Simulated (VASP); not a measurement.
Here is a VASP 6.6.1 calculation.

Contents of INCAR:

```
SYSTEM = AlP
  ALGO = Normal
  DIPOL = 0.5 0.5 0.380
  EDIFF = 1E-6
  ENCUT = 400
  GGA = PE
  GGA_COMPAT = .FALSE.
  IDIPOL = 3
  ISIF = 2
  ISMEAR = 0
  IVDW = 12
  LASPH = .TRUE.
  LCHARG = .FALSE.
  LDIPOL = .TRUE.
  LREAL = .FALSE.
  LWAVE = .FALSE.
  NBANDS = 16
  NELM = 120
  NELMDL = -8
  PREC = Accurate
  SIGMA = 0.05
```

KPOINTS

```
k-points
0
G
  9 9 1
  0 0 0
```

File POSCAR:

```
AlP
1.0
    3.9268568308      0.0000000000      0.0000000000
   -1.9634284154      3.4007577725      0.0000000000
    0.0000000000      0.0000000000     17.5035491357
Al P
2 2
Direct
    0.3333333333      0.6666666667      0.2570907172
    0.5555555556      0.4444444444      0.5028565635
    0.6666666667      0.3333333333      0.2571921005
    0.8888888889      0.1111111111      0.5029579468
```

Potentials or basis: VASP PAW PBE potentials, release 64 (Al, P).

The run is started by

```bash
$ cat potpaw_PBE.64/Al/POTCAR potpaw_PBE.64/P/POTCAR > POTCAR
$ mpirun -np 1 vasp_std > vasp.out
```

(1) What does it give for the band gap on the k mesh?

(2) Predict the dispersion energy per atom.

## Answers

(1) 2.12 eV (least direct gap 2.28 eV).

(2) -0.163 eV.

Caveat: the cell differs from its parent crystal (layers slid over each other).

Time and hardware: the PBE+D3(BJ) single point behind this (4 atoms in its input) took 2.6 min on one MPI rank of Intel Xeon 8481C. The host was shared with other jobs, which can slow a run.
